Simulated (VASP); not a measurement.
# BN in VASP: a series of runs

The runs below take BN through single point, with PBE.

Program: VASP 6.6.1. These are calculated values, not measurements. Logs are shortened: lines on timing, memory, paths and dates and some standing lists are left out, and cuts for length are marked.

## 1. The cell of the first run

The cell holds a slab with vacuum, 2 atoms: a = 2.517 Å, b = 2.517 Å, c = 28.000 Å, α = 90.00°, β = 90.00°, γ = 120.00°.

## 2. Single point, PBE

File INCAR:

```
SYSTEM = BN
  ALGO = Normal
  DIPOL = 0.5 0.5 0.500
  EDIFF = 1E-6
  ENCUT = 520
  GGA = PE
  GGA_COMPAT = .FALSE.
  IDIPOL = 3
  ISIF = 2
  ISMEAR = 0
  LASPH = .TRUE.
  LCHARG = .FALSE.
  LDIPOL = .TRUE.
  LREAL = .FALSE.
  LWAVE = .FALSE.
  NBANDS = 11
  NELM = 120
  NELMDL = -8
  PREC = Accurate
  SIGMA = 0.02
```

File KPOINTS:

```
k-points
0
G
  12 12 1
  0 0 0
```

File POSCAR:

```
BN
1.0
    2.5170000000      0.0000000000      0.0000000000
   -1.2585000000      2.1797859413      0.0000000000
    0.0000000000      0.0000000000     28.0000000000
B N
1 1
Direct
    0.3333333333      0.6666666667      0.5101964286
    0.6666666667      0.3333333333      0.4898035714
```

Potentials or basis: VASP PAW PBE potentials, release 64 (B, N).

Started as:

```sh
$ cat potpaw_PBE.64/B/POTCAR potpaw_PBE.64/N/POTCAR > POTCAR
$ mpirun -np 1 vasp_std > vasp.out
```

OUTCAR:

```text
SYSTEM = BN
   EDIFF = 1E-6
   ENCUT = 520
   GGA = PE
   ISIF = 2
   ISMEAR = 0
   LASPH = .TRUE.
   LREAL = .FALSE.
   NELM = 120
   NELMDL = -8
   PREC = Accurate

 ion  position               nearest neighbor table
   1  0.333  0.667  0.510-   2 1.56   2 1.56   2 1.56
   2  0.667  0.333  0.490-   1 1.56   1 1.56   1 1.56

  LATTYP: Found a hexagonal cell.
 ALAT       =     2.5170000000
 C/A-ratio  =    11.1243543901

  Lattice vectors:

 A1 = (   2.5170000000,   0.0000000000,   0.0000000000)
 A2 = (  -1.2585000000,   2.1797859413,   0.0000000000)
 A3 = (   0.0000000000,   0.0000000000,  28.0000000000)

Analysis of symmetry for initial positions (statically):
=====================================================================
 Subroutine PRICEL returns:
 Original cell was already a primitive cell.

 Routine SETGRP: Setting up the symmetry group for a
 hexagonal supercell.

 Subroutine GETGRP returns: Found  6 space group operations
 (whereof  6 operations were pure point group operations)
 out of a pool of 24 trial point group operations.

The static configuration has the point symmetry C_3v.

Analysis of symmetry for dynamics (positions and initial velocities):
=====================================================================
 Subroutine PRICEL returns:
 Original cell was already a primitive cell.

 Routine SETGRP: Setting up the symmetry group for a
 hexagonal supercell.

 Subroutine GETGRP returns: Found  6 space group operations
 (whereof  6 operations were pure point group operations)
 out of a pool of 24 trial point group operations.

The dynamic configuration has the point symmetry C_3v.

 Subroutine INISYM returns: Found  6 space group operations
 (whereof  6 operations are pure point group operations),
 and found     1 'primitive' translations

----------------------------------------------------------------------------------------

                                     Primitive cell

  volume of cell :     153.6226

  direct lattice vectors                    reciprocal lattice vectors
     2.517000000  0.000000000  0.000000000     0.397298371  0.229380321  0.000000000
    -1.258500000  2.179785941  0.000000000     0.000000000  0.458760643  0.000000000
     0.000000000  0.000000000 28.000000000     0.000000000  0.000000000  0.035714286

  length of vectors
     2.517000000  2.517000000 28.000000000     0.458760643  0.458760643  0.035714286

  position of ions in fractional coordinates (direct lattice)
     0.333333333  0.666666667  0.510196429
     0.666666667  0.333333333  0.489803571

  ion indices of the primitive-cell ions
   primitive index   ion index
                 1           1
                 2           2

----------------------------------------------------------------------------------------

 KPOINTS: k-points

Automatic generation of k-mesh.
 Grid dimensions read from file:
 generate k-points for:   12   12    1

 Generating k-lattice:

  Cartesian coordinates                     Fractional coordinates (reciprocal lattice)
     0.033108198  0.019115027  0.000000000     0.083333333  0.000000000  0.000000000
     0.000000000  0.038230054  0.000000000     0.000000000  0.083333333  0.000000000
     0.000000000  0.000000000  0.035714286     0.000000000  0.000000000  1.000000000

  Length of vectors
     0.038230054  0.038230054  0.035714286

  Shift w.r.t. Gamma in fractional coordinates (k-lattice)
     0.000000000  0.000000000  0.000000000

 Subroutine IBZKPT returns following result:
 ===========================================

 Found     19 irreducible k-points:

 Following reciprocal coordinates:
            Coordinates               Weight
  0.000000  0.000000  0.000000      1.000000
  0.083333  0.000000  0.000000      6.000000
  0.166667  0.000000  0.000000      6.000000
  0.250000  0.000000  0.000000      6.000000
  0.333333  0.000000  0.000000      6.000000
  0.416667  0.000000  0.000000      6.000000
[... 11 lines left out ...]
  0.333333  0.250000  0.000000     12.000000
  0.333333  0.333333  0.000000      2.000000
   k-points           NKPTS =     19   k-points in BZ     NKDIM =     19   number of bands    NBANDS=     11
   number of dos      NEDOS =    301   number of ions     NIONS =      2
   total plane-waves  NPLWV =  84000
   dimension x,y,z NGX =    20 NGY =   20 NGZ =  210
   dimension x,y,z NGXF=    40 NGYF=   40 NGZF=  420
   ions per type =               1   1
   NGX,Y,Z   is equivalent  to a cutoff of  13.21, 13.21, 12.47 a.u.
   NGXF,Y,Z  is equivalent  to a cutoff of  26.42, 26.42, 24.94 a.u.
 SYSTEM =  BN
   PREC   = accura    normal or accurate (medium, high low for compatibility)
   ISTART =      0    job   : 0-new  1-cont  2-samecut
   ICHARG =      2    charge: 1-file 2-atom 10-const
   ISPIN  =      1    spin polarized calculation?
   LNONCOLLINEAR =      F non collinear calculations
   LSORBIT =      F    spin-orbit coupling
   LASPH  =      T    aspherical Exc in radial PAW
   ENCUT  =  520.0 eV  38.22 Ry    6.18 a.u.   4.68  4.68 52.06*2*pi/ulx,y,z
   NELM   =    120;   NELMIN=  2; NELMDL= -8     # of ELM steps
   EDIFF  = 0.1E-05   stopping-criterion for ELM
   LREAL  =      F    real-space projection
   EDIFFG = 0.1E-04   stopping-criterion for IOM
   NSW    =      0    number of steps for IOM
   IBRION =     -1    ionic relax: 0-MD 1-quasi-New 2-CG
   NFREE  =      0    steps in history (QN), initial steepest desc. (CG)
   ISIF   =      2    stress and relaxation
   ISYM   =      2    0-nonsym 1-usesym 2-fastsym
   POTIM  = 0.5000    time-step for ionic-motion
   TEBEG  =    0.0;   TEEND  =   0.0 temperature during run
   PSTRESS=    0.0 pullay stress
   NELECT =       8.0000    total number of electrons
   NUPDOWN=      -1.0000    fix difference up-down
   EMIN   =  10.00;   EMAX   =-10.00  energy-range for DOS
   EFERMI =   0.00;   METHOD = LEGACY
   ISMEAR =     0;   SIGMA  =   0.02  broadening in eV -4-tet -1-fermi 0-gaus
   EFERMI_NEDOS =   21; number of points for ismear=-14 and -15
   IALGO  =     38    algorithm
   IMIX   =      4    mixing-type and parameters
     AMIX     =   0.40;   BMIX     =  1.00
     AMIX_MAG =   1.60;   BMIX_MAG =  1.00
  volume/ion in A,a.u.               =      76.81       518.35
  Fermi-wavevector in a.u.,A,eV,Ry     =   0.611345  1.155275  5.085081  0.373743
  Thomas-Fermi vector in A             =   1.667236
   LORBIT       =      0    0 simple, 1 ext, 2 COOP (PROOUT), +10 PAW based schemes
   GGA     = PE    functional components
   LHFCALC =     F    Hartree Fock is set to
   AEXX    =    0.0000 exact exchange contribution
   IVDW    =     0    specifies the selected vdW correction
   LEPSILON=     F    determine dielectric tensor
   LRPA    =     F    only Hartree local field effects (RPA)
 non-spin polarized calculation
 Gauss-broadening in eV      SIGMA  =   0.02
  energy-cutoff  :      520.00
  volume of cell :      153.62
 maximum number of plane-waves:      4197
 NGX is ok and might be reduce to    20
   NGX =  9   NGY =  9   NGZ =105

 dipolmoment           0.000000      0.000000      0.000000 electrons x Angstroem

 number of electron       8.0000000 magnetization

 dipolmoment           0.000000      0.000000     -0.095697 electrons x Angstroem

 Free energy of the ion-electron system (eV)
  ---------------------------------------------------
  ext. energy  EPLUGINS =         0.00000000
  ---------------------------------------------------
  free energy    TOTEN  =       -15.24381785 eV

  energy without entropy =      -15.24381785  energy(sigma->0) =      -15.24381785

 E-fermi :  -4.2091     XC(G=0):  -1.6158

 val. band max:       -4.2971820858   @ k =   0.0000   0.0000   0.0000
 cond. band min:      -2.8366167066   @ k =   0.0000   0.0000   0.0000
 fundamental gap:      1.4605653792
 Fermi energy:        -4.2090719724

 k-point     1 :       0.0000    0.0000    0.0000
  band No.  band energies     occupation
      1     -21.7388      2.00000
      2     -10.0367      2.00000
      3      -4.2972      2.00000
      4      -4.2972      2.00000
      5      -2.8366      0.00000
      6      -0.5411      0.00000
      7      -0.0552      0.00000
      8       0.8769      0.00000
      9       2.0293      0.00000
     10       2.5453      0.00000
     11       2.8746      0.00000

 k-point     2 :       0.0833    0.0000    0.0000
  band No.  band energies     occupation
      1     -21.5971      2.00000
      2      -9.8695      2.00000
      3      -4.9615      2.00000
      4      -4.5436      2.00000
      5      -2.6643      0.00000
      6      -0.3271      0.00000
      7       0.1560      0.00000
      8       1.0877      0.00000
      9       2.2451      0.00000
     10       2.7456      0.00000
     11       3.0916      0.00000

 k-point     3 :       0.1667    0.0000    0.0000
  band No.  band energies     occupation
      1     -21.1793      2.00000
      2      -9.3792      2.00000
      3      -6.5476      2.00000
      4      -5.1431      2.00000
      5      -2.2553      0.00000
      6       0.3087      0.00000
      7       0.7844      0.00000
      8       1.7136      0.00000
      9       2.8895      0.00000
     10       3.3268      0.00000
     11       3.7422      0.00000
[... 197 lines left out ...]
 k-point    18 :       0.3333    0.2500    0.0000
  band No.  band energies     occupation
      1     -18.0226      2.00000
      2     -11.6504      2.00000
      3      -9.9058      2.00000
      4      -5.4827      2.00000
      5      -1.6906      0.00000
      6       4.0194      0.00000
      7       6.6040      0.00000
      8       7.6530      0.00000
      9       8.1020      0.00000
     10       8.8908      0.00000
     11       9.5307      0.00000

 k-point    19 :       0.3333    0.3333    0.0000
  band No.  band energies     occupation
      1     -17.8159      2.00000
      2     -11.1022      2.00000
      3     -10.9766      2.00000
      4      -5.2281      2.00000
      5      -1.6812      0.00000
      6       3.7524      0.00000
      7       7.1298      0.00000
      8       9.4740      0.00000
      9       9.5327      0.00000
     10       9.9922      0.00000
     11      10.2158      0.00000

------------------------ aborting loop because EDIFF is reached ----------------------------------------

 vacuum level on the upper side and lower side of the slab       (xc-potential included)        -1.557         1.539

  FORCE on cell =-STRESS in cart. coord.  units (eV):
  Direction    XX          YY          ZZ          XY          YZ          ZX
  --------------------------------------------------------------------------------------
  -------------------------------------------------------------------------------------
  Total       -0.2731869     -0.2731869     -4.6934432      0.0000000      0.0000000      0.0000000
  in kB       -2.8491507     -2.8491507    -48.9493644      0.0000000      0.0000000      0.0000000
  external PRESSURE =     -18.2158886 kB  Pullay stress =       0.0000000 kB

 VOLUME and BASIS-vectors are now :
 -----------------------------------------------------------------------------
  energy-cutoff  :      520.00
  volume of cell :      153.62
      direct lattice vectors                 reciprocal lattice vectors
     2.517000000  0.000000000  0.000000000     0.397298371  0.229380321  0.000000000
    -1.258500000  2.179785941  0.000000000     0.000000000  0.458760643  0.000000000
     0.000000000  0.000000000 28.000000000     0.000000000  0.000000000  0.035714286

 POSITION                                       TOTAL-FORCE (eV/Angst)
 -----------------------------------------------------------------------------------
     -0.00000      1.45319     14.28550         0.000000     -0.000000     -8.200038
      1.25850      0.72660     13.71450        -0.000000      0.000000      8.200038
 -----------------------------------------------------------------------------------
    total drift:                               -0.000000      0.000000     -0.000014

  FREE ENERGIE OF THE ION-ELECTRON SYSTEM (eV)
  ---------------------------------------------------
  free  energy   TOTEN  =       -15.2438178534 eV

  energy  without entropy=      -15.2438178534  energy(sigma->0) =      -15.24381785

 vacuum level on the upper side and lower side of the slab        -0.629         2.539
```

It took 2.3 min on 1 thread of Intel Xeon 8259CL, shared host; peak memory 0.27 GiB.

What came out:

* Free energy: -15.2438 eV
* Largest force: 8.200 eV/Å
* Band gap on the k mesh: 1.46 eV

Forces in eV/Å, atoms in the order of the input:
```
B    0.000  0.000 -8.200
N    0.000  0.000  8.200
```

Levels at points of the mesh, in eV from the valence-band top:
| k point | band 2 | band 3 | band 4 | band 5 | band 6 | band 7 |
| --- | --- | --- | --- | --- | --- | --- |
| (0.00, 0.00, 0.00) | -5.74 | 0.00 | 0.00 | 1.46 | 3.76 | 4.24 |
| (0.50, 0.00, 0.00) | -8.35 | -2.67 | -1.62 | 2.13 | 7.68 | 10.64 |

## 3. Single point, PBE

File INCAR:

```
  ALGO = Normal
  DIPOL = 0.5 0.5 0.500
  EDIFF = 1E-6
  ENCUT = 520
  GGA = PE
  GGA_COMPAT = False
  IDIPOL = 3
  ISIF = 2
  ISMEAR = 0
  LASPH = True
  LCHARG = False
  LDIPOL = True
  LREAL = False
  LWAVE = False
  NBANDS = 11
  NELM = 120
  NELMDL = -8
  PREC = Accurate
  SIGMA = 0.02
```

File KPOINTS:

```
k-points
0
Gamma
  12 12 1
```

File POSCAR:

```
BN
1.0
    2.5170000000      0.0000000000      0.0000000000
   -1.2585000000      2.1797859413      0.0000000000
    0.0000000000      0.0000000000     28.0000000000
B N
1 1
Direct
    0.3333333333      0.6666666667      0.5153035714
    0.6666666667      0.3333333333      0.4846964286
```

Potentials or basis: VASP PAW PBE potentials, release 64 (B, N).

Started as:

```sh
$ cat potpaw_PBE.64/B/POTCAR potpaw_PBE.64/N/POTCAR > POTCAR
$ mpirun -np 1 vasp_std > vasp.out
```

Run time: 2.2 min. Hardware: 1 thread of Intel Xeon 8259CL, shared host; peak memory 0.27 GiB.

The run converged. Its results:

* Free energy: -12.5706 eV
* Largest force: 8.919 eV/Å
* Band gap on the k mesh: zero (bands 4 and 5 overlap by 0.70 eV)

Forces on the atoms (eV/Å):
```
B    0.000  0.000 -8.919
N    0.000  0.000  8.919
```

Levels at points of the mesh, in eV from the Fermi level:
| k point | band 1 | band 2 | band 3 | band 4 | band 5 | band 6 | band 7 | band 8 | band 9 |
| --- | --- | --- | --- | --- | --- | --- | --- | --- | --- |
| (0.00, 0.00, 0.00) | -17.38 | -6.69 | -0.51 | 0.69 | 0.69 | 3.77 | 4.51 | 5.39 | 6.44 |
| (0.50, 0.00, 0.00) | -13.88 | -8.05 | -2.64 | -1.77 | 0.51 | 5.38 | 9.92 | 10.12 | 10.91 |

The gap in the log of VASP goes by the Fermi energy; the results here count the filled bands.